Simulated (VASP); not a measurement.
Set up this calculation in VASP 6.6.1, as the native input.

```
Task                            : G0W0 quasiparticle levels
Functional                      : LDA
Potentials or basis             : VASP PAW LDA potentials, release 64 (Sr_sv_GW, Cl_GW)
Cutoff                          : 500 eV
k mesh                          : 4 × 4 × 4
Occupations                     : gaussian, width 0.01 eV
Spin                            : no spin polarisation
Dipole correction               : no
GW scheme                       : G0W0
GW iterations                   : 1
Cutoff of the response function : 140
Frequency points                : 96
Empty bands                     : 321
Further INCAR settings          : ALGO = EVGW0; EDIFF = 1e-08; NBANDS = 333
```

SrCl2:

```
CELL_PARAMETERS angstrom
0.00000 3.49765 3.49765
3.49765 0.00000 3.49765
3.49765 3.49765 0.00000
ATOMIC_POSITIONS crystal
Sr 0.00000 0.00000 0.00000
Cl 0.25000 0.25000 0.25000
Cl 0.75000 0.75000 0.75000
```

These files were run (other wordings do the same):

POSCAR

```
SrCl2
1.0
    0.0000000000      3.4976509436      3.4976509436
    3.4976509436      0.0000000000      3.4976509436
    3.4976509436      3.4976509436      0.0000000000
Sr Cl
1 2
Direct
    0.0000000000      0.0000000000      0.0000000000
    0.2500000000      0.2500000000      0.2500000000
    0.7500000000      0.7500000000      0.7500000000
```

INCAR.step1

```
SYSTEM = SrCl2
  PREC = Accurate
  ENCUT = 500
  EDIFF = 1E-8
  ISMEAR = 0
  SIGMA = 0.01
  LREAL = .FALSE.
  LASPH = .TRUE.
  NELM = 60
  ALGO = Normal
  LWAVE = .TRUE.
  LCHARG = .FALSE.
  GGA = CA
```

INCAR.step2

```
SYSTEM = SrCl2
  PREC = Accurate
  ENCUT = 500
  EDIFF = 1E-8
  ISMEAR = 0
  SIGMA = 0.01
  LREAL = .FALSE.
  LASPH = .TRUE.
  NELM = 1
  ALGO = Exact
  LWAVE = .TRUE.
  LCHARG = .FALSE.
  GGA = CA
  NBANDS = 333
  LOPTICS = .TRUE.
  ISTART = 1
```

INCAR.step3

```
SYSTEM = SrCl2
  PREC = Accurate
  ENCUT = 500
  EDIFF = 1E-8
  ISMEAR = 0
  SIGMA = 0.01
  LREAL = .FALSE.
  LASPH = .TRUE.
  ALGO = EVGW0
  LWAVE = .FALSE.
  LCHARG = .FALSE.
  GGA = CA
  NELMGW = 1
  NBANDS = 333
  ENCUTGW = 140.0
  NOMEGA = 96
  PRECFOCK = Fast
  ISTART = 1
  NBANDSGW = 20
  OMEGAMAX = 20
```

KPOINTS

```
regular mesh
0
G
  4 4 4
  0 0 0
```

Potentials or basis: VASP PAW LDA potentials, release 64 (Sr_sv_GW, Cl_GW).

The run is started by

```console
$ cat potpaw_LDA.64/Sr_sv_GW/POTCAR potpaw_LDA.64/Cl_GW/POTCAR > POTCAR
$ cp INCAR.step1 INCAR
$ mpirun -np 1 vasp_std > vasp.out
$ cp INCAR.step2 INCAR
$ mpirun -np 1 vasp_std > vasp.out
$ cp INCAR.step3 INCAR
$ mpirun -np 1 vasp_std > vasp.out
```

Results of the run:

| Item | Value |
| --- | --- |
| Quasiparticle gap | 7.35 eV |
| Least direct quasiparticle gap | 7.73 eV |
| Band gap of the starting levels on the mesh | 4.86 eV |
| Least direct gap of the starting levels on the mesh | 5.16 eV |

Caveat: the k points lie up to 0.39 Å⁻¹ apart; bands, screening cutoff and mesh are small and nothing is extrapolated, so the quasiparticle values aren't converged.

Wall time 26 min on 1 thread of Intel(R) Xeon(R) Platinum 8259CL CPU @ 2.50GHz (Skylake/Cascade Lake), with other jobs on the host, peak memory 1.3 GiB.
